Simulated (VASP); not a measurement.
# Y (Pm-3m) in VASP: further runs

Y is run at these levels: r2SCAN; tasks: single point.

Program: VASP 6.6.1. These are calculated values, not measurements. Logs are shortened: lines on timing, memory, paths and dates and some standing lists are left out, and cuts for length are marked.

## Step 1: The cell of the first run

The structure is cubic, space group Pm-3m (No. 221). The conventional cell has a = 3.251 Å, b = 3.251 Å, c = 3.251 Å, α = 90.00°, β = 90.00°, γ = 90.00°. Y (site symmetry m-3m) has 6 Y at 3.25 Å within 4.3 Å.

This isn't the form of Y at room conditions, which is hcp.

## Step 2: Single point, r2SCAN

Input file POSCAR:

```
Y
1.0
    3.2506604092      0.0000000000      0.0000000000
    0.0000000000      3.2506604092      0.0000000000
    0.0000000000      0.0000000000      3.2506604092
Y
1
Direct
    0.0000000000      0.0000000000      0.0000000000
```

Input file INCAR.step1:

```
  ALGO = Normal
  EDIFF = 1E-4
  ENCUT = 520
  GGA = PE
  ISMEAR = 0
  LASPH = True
  LCHARG = False
  LREAL = False
  LWAVE = True
  NBANDS = 12
  NELM = 100
  PREC = Accurate
  SIGMA = 0.05
```

Input file INCAR.step2:

```
  ALGO = Normal
  EDIFF = 1E-6
  ENCUT = 520
  ISIF = 2
  ISMEAR = 0
  ISTART = 1
  LASPH = True
  LCHARG = True
  LELF = True
  LMIXTAU = True
  LREAL = False
  LVHAR = True
  LWAVE = False
  METAGGA = R2SCAN
  NBANDS = 12
  NELM = 100
  PREC = Accurate
  SIGMA = 0.05
```

Input file KPOINTS:

```
k-points
0
Gamma
  13 13 13
```

Potentials or basis: VASP PAW PBE potentials, release 64 (Y_sv).

Run with:

```sh
cat potpaw_PBE.64/Y_sv/POTCAR > POTCAR
cp INCAR.step1 INCAR
mpirun -np 1 vasp_std > vasp.out
cp INCAR.step2 INCAR
mpirun -np 1 vasp_std > vasp.out
```

OUTCAR:

```text
EDIFF = 1E-6
   ENCUT = 520
   ISIF = 2
   ISMEAR = 0
   ISTART = 1
   LASPH = True
   LREAL = False
   METAGGA = R2SCAN
   NELM = 100
   PREC = Accurate

 ion  position               nearest neighbor table
   1  0.000  0.000  0.000-

  LATTYP: Found a simple cubic cell.
 ALAT       =     3.2506604092

  Lattice vectors:

 A1 = (   3.2506604092,   0.0000000000,   0.0000000000)
 A2 = (   0.0000000000,   3.2506604092,   0.0000000000)
 A3 = (   0.0000000000,   0.0000000000,   3.2506604092)

Analysis of symmetry for initial positions (statically):
=====================================================================
 Subroutine PRICEL returns:
 Original cell was already a primitive cell.

 Routine SETGRP: Setting up the symmetry group for a
 simple cubic supercell.

 Subroutine GETGRP returns: Found 48 space group operations
 (whereof 48 operations were pure point group operations)
 out of a pool of 48 trial point group operations.

The static configuration has the point symmetry O_h .

Analysis of symmetry for dynamics (positions and initial velocities):
=====================================================================
 Subroutine PRICEL returns:
 Original cell was already a primitive cell.

 Routine SETGRP: Setting up the symmetry group for a
 simple cubic supercell.

 Subroutine GETGRP returns: Found 48 space group operations
 (whereof 48 operations were pure point group operations)
 out of a pool of 48 trial point group operations.

The dynamic configuration has the point symmetry O_h .

 Subroutine INISYM returns: Found 48 space group operations
 (whereof 48 operations are pure point group operations),
 and found     1 'primitive' translations

----------------------------------------------------------------------------------------

                                     Primitive cell

  volume of cell :      34.3491

  direct lattice vectors                    reciprocal lattice vectors
     3.250660409  0.000000000  0.000000000     0.307629796  0.000000000  0.000000000
     0.000000000  3.250660409  0.000000000     0.000000000  0.307629796  0.000000000
     0.000000000  0.000000000  3.250660409     0.000000000  0.000000000  0.307629796

  length of vectors
     3.250660409  3.250660409  3.250660409     0.307629796  0.307629796  0.307629796

  position of ions in fractional coordinates (direct lattice)
     0.000000000  0.000000000  0.000000000

  ion indices of the primitive-cell ions
   primitive index   ion index
                 1           1

----------------------------------------------------------------------------------------

 KPOINTS: k-points

Automatic generation of k-mesh.
 Grid dimensions read from file:
 generate k-points for:   13   13   13

 Generating k-lattice:

  Cartesian coordinates                     Fractional coordinates (reciprocal lattice)
     0.023663830  0.000000000  0.000000000     0.076923077  0.000000000  0.000000000
     0.000000000  0.023663830  0.000000000     0.000000000  0.076923077  0.000000000
     0.000000000  0.000000000  0.023663830     0.000000000  0.000000000  0.076923077

  Length of vectors
     0.023663830  0.023663830  0.023663830

  Shift w.r.t. Gamma in fractional coordinates (k-lattice)
     0.000000000  0.000000000  0.000000000

 Subroutine IBZKPT returns following result:
 ===========================================

 Found     84 irreducible k-points:

 Following reciprocal coordinates:
            Coordinates               Weight
  0.000000  0.000000  0.000000      1.000000
  0.076923  0.000000  0.000000      6.000000
  0.153846  0.000000  0.000000      6.000000
  0.230769  0.000000  0.000000      6.000000
  0.307692  0.000000  0.000000      6.000000
  0.384615  0.000000  0.000000      6.000000
[... 16 lines left out ...]
  0.307692  0.307692  0.000000     12.000000
  0.384615  0.307692  0.000000     24.000000
 [... further k-points ...]
   k-points           NKPTS =     84   k-points in BZ     NKDIM =     84   number of bands    NBANDS=     12
   number of dos      NEDOS =    301   number of ions     NIONS =      1
   total plane-waves  NPLWV =  13824
   dimension x,y,z NGX =    24 NGY =   24 NGZ =   24
   dimension x,y,z NGXF=    48 NGYF=   48 NGZF=   48
   ions per type =               1
   NGX,Y,Z   is equivalent  to a cutoff of  12.27, 12.27, 12.27 a.u.
   NGXF,Y,Z  is equivalent  to a cutoff of  24.55, 24.55, 24.55 a.u.
 SYSTEM =  unknown system
   PREC   = accura    normal or accurate (medium, high low for compatibility)
   ISTART =      1    job   : 0-new  1-cont  2-samecut
   ICHARG =      0    charge: 1-file 2-atom 10-const
   ISPIN  =      1    spin polarized calculation?
   LNONCOLLINEAR =      F non collinear calculations
   LSORBIT =      F    spin-orbit coupling
   LASPH  =      T    aspherical Exc in radial PAW
   ENCUT  =  520.0 eV  38.22 Ry    6.18 a.u.   6.04  6.04  6.04*2*pi/ulx,y,z
   NELM   =    100;   NELMIN=  2; NELMDL=  0     # of ELM steps
   EDIFF  = 0.1E-05   stopping-criterion for ELM
   LREAL  =      F    real-space projection
   EDIFFG = 0.1E-04   stopping-criterion for IOM
   NSW    =      0    number of steps for IOM
   IBRION =     -1    ionic relax: 0-MD 1-quasi-New 2-CG
   NFREE  =      0    steps in history (QN), initial steepest desc. (CG)
   ISIF   =      2    stress and relaxation
   ISYM   =      2    0-nonsym 1-usesym 2-fastsym
   POTIM  = 0.5000    time-step for ionic-motion
   TEBEG  =    0.0;   TEEND  =   0.0 temperature during run
   PSTRESS=    0.0 pullay stress
   NELECT =      11.0000    total number of electrons
   NUPDOWN=      -1.0000    fix difference up-down
   EMIN   =  10.00;   EMAX   =-10.00  energy-range for DOS
   EFERMI =   0.00;   METHOD = LEGACY
   ISMEAR =     0;   SIGMA  =   0.05  broadening in eV -4-tet -1-fermi 0-gaus
   EFERMI_NEDOS =   21; number of points for ismear=-14 and -15
   IALGO  =     38    algorithm
   IMIX   =      4    mixing-type and parameters
     AMIX     =   0.40;   BMIX     =  1.00
     AMIX_MAG =   1.60;   BMIX_MAG =  1.00
  volume/ion in A,a.u.               =      34.35       231.80
  Fermi-wavevector in a.u.,A,eV,Ry     =   1.120042  2.116572 17.068414  1.254493
  Thomas-Fermi vector in A             =   2.256685
   LORBIT       =      0    0 simple, 1 ext, 2 COOP (PROOUT), +10 PAW based schemes
   METAGGA = R2SCAN    functional components
   LHFCALC =     F    Hartree Fock is set to
   AEXX    =    0.0000 exact exchange contribution
   IVDW    =     0    specifies the selected vdW correction
   LEPSILON=     F    determine dielectric tensor
   LRPA    =     F    only Hartree local field effects (RPA)
 non-spin polarized calculation
 Gauss-broadening in eV      SIGMA  =   0.05
  energy-cutoff  :      520.00
  volume of cell :       34.35
 maximum number of plane-waves:       942
   NGX = 13   NGY = 13   NGZ = 13

 number of electron      10.9999998 magnetization

 Free energy of the ion-electron system (eV)
  ---------------------------------------------------
  ext. energy  EPLUGINS =         0.00000000
  ---------------------------------------------------
  free energy    TOTEN  =       -19.40902371 eV

  energy without entropy =      -19.40548827  energy(sigma->0) =      -19.40725599

 E-fermi :   2.9492     XC(G=0):  -9.8407

 val. band max:        2.9377088803   @ k =   0.3077   0.3077   0.0769
 cond. band min:       2.9508258490   @ k =   0.4615   0.3846   0.3077
 fundamental gap:      0.0131169687
 Fermi energy:         2.9492405238

 k-point     1 :       0.0000    0.0000    0.0000
  band No.  band energies     occupation
      1     -41.7327      2.00000
      2     -20.7113      2.00000
      3     -20.7113      2.00000
      4     -20.7113      2.00000
      5      -1.8769      2.00000
      6       2.3297      2.00000
      7       2.3297      2.00000
      8       8.4265      0.00000
      9       8.4265      0.00000
     10       8.4265      0.00000
     11      13.5940      0.00000
     12      13.5940      0.00000

 k-point     2 :       0.0769    0.0000    0.0000
  band No.  band energies     occupation
      1     -41.7285      2.00000
      2     -20.7567      2.00000
      3     -20.7075      2.00000
      4     -20.7075      2.00000
      5      -1.7551      2.00000
      6       2.3683      2.00000
      7       2.4306      2.00000
      8       8.1916      0.00000
      9       8.1916      0.00000
     10       8.4410      0.00000
     11      12.9851      0.00000
     12      13.8960      0.00000

 k-point     3 :       0.1538    0.0000    0.0000
  band No.  band energies     occupation
      1     -41.7168      2.00000
      2     -20.8806      2.00000
      3     -20.6968      2.00000
      4     -20.6968      2.00000
      5      -1.4078      2.00000
      6       2.4783      2.00000
      7       2.7017      2.00000
      8       7.6421      0.00000
      9       7.6421      0.00000
     10       8.4817      0.00000
     11      11.8349      0.00000
     12      14.6371      0.00000

 k-point     4 :       0.2308    0.0000    0.0000
  band No.  band energies     occupation
      1     -41.7002      2.00000
      2     -21.0508      2.00000
      3     -20.6817      2.00000
      4     -20.6817      2.00000
      5      -0.8804      2.00000
      6       2.6419      2.00000
      7       3.0310      0.02082
      8       7.0204      0.00000
      9       7.0204      0.00000
     10       8.5399      0.00000
     11      10.8279      0.00000
     12      15.5534      0.00000

 k-point     5 :       0.3077    0.0000    0.0000
  band No.  band energies     occupation
      1     -41.6825      2.00000
      2     -21.2264      2.00000
      3     -20.6655      2.00000
      4     -20.6655      2.00000
      5      -0.2312      2.00000
      6       2.8283      1.99937
      7       3.2088      0.00000
      8       6.4748      0.00000
      9       6.4748      0.00000
     10       8.6031      0.00000
     11      10.3096      0.00000
     12      14.5409      0.00000
[... 228 lines left out ...]
      1     -41.6364      2.00000
      2     -21.3222      2.00000
      3     -20.9735      2.00000
      4     -20.6239      2.00000
      5       1.1107      2.00000
      6       2.6773      2.00000
      7       4.1201      0.00000
      8       5.7626      0.00000
      9       6.3083      0.00000
     10       7.4642      0.00000
     11      10.7521      0.00000
     12      13.8329      0.00000

 k-point    22 :       0.4615    0.2308    0.0000
  band No.  band energies     occupation
      1     -41.6282      2.00000
      2     -21.3989      2.00000
      3     -20.9638      2.00000
      4     -20.6165      2.00000
      5       1.6296      2.00000
      6       2.2886      2.00000
      7       4.1278      0.00000
      8       6.0058      0.00000
      9       6.1149      0.00000
     10       7.5109      0.00000
     11      10.6790      0.00000
     12      14.6088      0.00000

 k-point    23 :       0.3077    0.3077    0.0000
  band No.  band energies     occupation
      1     -41.6336      2.00000
      2     -21.1710      2.00000
      3     -21.1492      2.00000
      4     -20.6215      2.00000
      5       0.9273      2.00000
      6       2.7889      1.99999
      7       4.7363      0.00000
      8       5.3279      0.00000
      9       6.6910      0.00000
     10       6.9819      0.00000
     11      11.0599      0.00000
     12      12.8602      0.00000

 k-point    24 :       0.3846    0.3077    0.0000
  band No.  band energies     occupation
      1     -41.6193      2.00000
      2     -21.2971      2.00000
      3     -21.1403      2.00000
      4     -20.6086      2.00000
      5       1.2060      2.00000
      6       2.6763      2.00000
      7       4.9409      0.00000
      8       5.7625      0.00000
      9       6.4367      0.00000
     10       6.9657      0.00000
     11      10.6655      0.00000
     12      13.2698      0.00000

 [... further k-points ...]

------------------------ aborting loop because EDIFF is reached ----------------------------------------

  FORCE on cell =-STRESS in cart. coord.  units (eV):
  Direction    XX          YY          ZZ          XY          YZ          ZX
  --------------------------------------------------------------------------------------
  -------------------------------------------------------------------------------------
  Total        0.0544809      0.0544809      0.0544809      0.0000000     -0.0000000     -0.0000000
  in kB        2.5412079      2.5412079      2.5412079      0.0000000     -0.0000000     -0.0000000
  external PRESSURE =       2.5412079 kB  Pullay stress =       0.0000000 kB

 VOLUME and BASIS-vectors are now :
 -----------------------------------------------------------------------------
  energy-cutoff  :      520.00
  volume of cell :       34.35
      direct lattice vectors                 reciprocal lattice vectors
     3.250660409  0.000000000  0.000000000     0.307629796  0.000000000  0.000000000
     0.000000000  3.250660409  0.000000000     0.000000000  0.307629796  0.000000000
     0.000000000  0.000000000  3.250660409     0.000000000  0.000000000  0.307629796

 POSITION                                       TOTAL-FORCE (eV/Angst)
 -----------------------------------------------------------------------------------
      0.00000      0.00000      0.00000         0.000000      0.000000      0.000000
 -----------------------------------------------------------------------------------
    total drift:                               -0.000000      0.000000     -0.000000

  FREE ENERGIE OF THE ION-ELECTRON SYSTEM (eV)
  ---------------------------------------------------
  free  energy   TOTEN  =       -19.4090237088 eV

  energy  without entropy=      -19.4054882741  energy(sigma->0) =      -19.40725599
```

It took 2 min on 1 thread of AMD EPYC 9R45 (Zen 5), shared host; peak memory 0.15 GiB.

Results:

```yaml
Free_energy: -19.4090 eV
Pressure: 0.3 GPa
Band_gap_on_the_k_mesh: zero (an odd number of electrons rules out a gap without spin polarisation)
```

Caveat: the PAW data sets were made with another functional, which shifts forces and pressure a little.

## Step 3: Single point, r2SCAN

This run uses another cell than the first one, of 34.70 Å³/atom.

Input file POSCAR:

```
Y
1.0
    3.2615687473      0.0000000000      0.0000000000
    0.0000000000      3.2615687473      0.0000000000
    0.0000000000      0.0000000000      3.2615687473
Y
1
Direct
    0.0000000000      0.0000000000      0.0000000000
```

Input file INCAR.step1:

```
PREC = Accurate
ENCUT = 520
ISMEAR = 0
SIGMA = 0.05
LREAL = F
LASPH = T
NELM = 60
NBANDS = 12
GGA = PE
ALGO = Normal
EDIFF = 1E-4
LWAVE = T
LCHARG = F
```

Input file INCAR.step2:

```
PREC = Accurate
ENCUT = 520
EDIFF = 1E-6
ISMEAR = 0
SIGMA = 0.05
LREAL = F
LASPH = T
NELM = 60
ALGO = Normal
ISIF = 2
LWAVE = F
LCHARG = T
METAGGA = R2SCAN
LMIXTAU = T
LELF = T
LVHAR = T
NBANDS = 12
ISTART = 1
```

Input file KPOINTS:

```
Automatic mesh
0
Gamma
  13 13 13
```

Potentials or basis: VASP PAW PBE potentials, release 64 (Y_sv).

Run with:

```sh
cat potpaw_PBE.64/Y_sv/POTCAR > POTCAR
cp INCAR.step1 INCAR
mpirun -np 1 vasp_std > vasp.out
cp INCAR.step2 INCAR
mpirun -np 1 vasp_std > vasp.out
```

It took 95 s on 1 thread of AMD EPYC 9R45 (Zen 5), shared host; peak memory 0.15 GiB.

Results (log left out):

* Free energy: -19.4095 eV
* Pressure: 0.1 GPa
* Band gap on the k mesh: zero (an odd number of electrons rules out a gap without spin polarisation)

Levels at points of the mesh, in eV from the Fermi level:
| k point | band 2 | band 3 | band 4 | band 5 | band 6 | band 7 | band 8 | band 9 |
| --- | --- | --- | --- | --- | --- | --- | --- | --- |
| (0.00, 0.00, 0.00) | -23.69 | -23.69 | -23.69 | -4.81 | -0.61 | -0.61 | 5.42 | 5.42 |

Caveat: the PAW data sets were made with another functional, which shifts forces and pressure a little.

The gap in the log of VASP goes by the Fermi energy; the results here count the filled bands.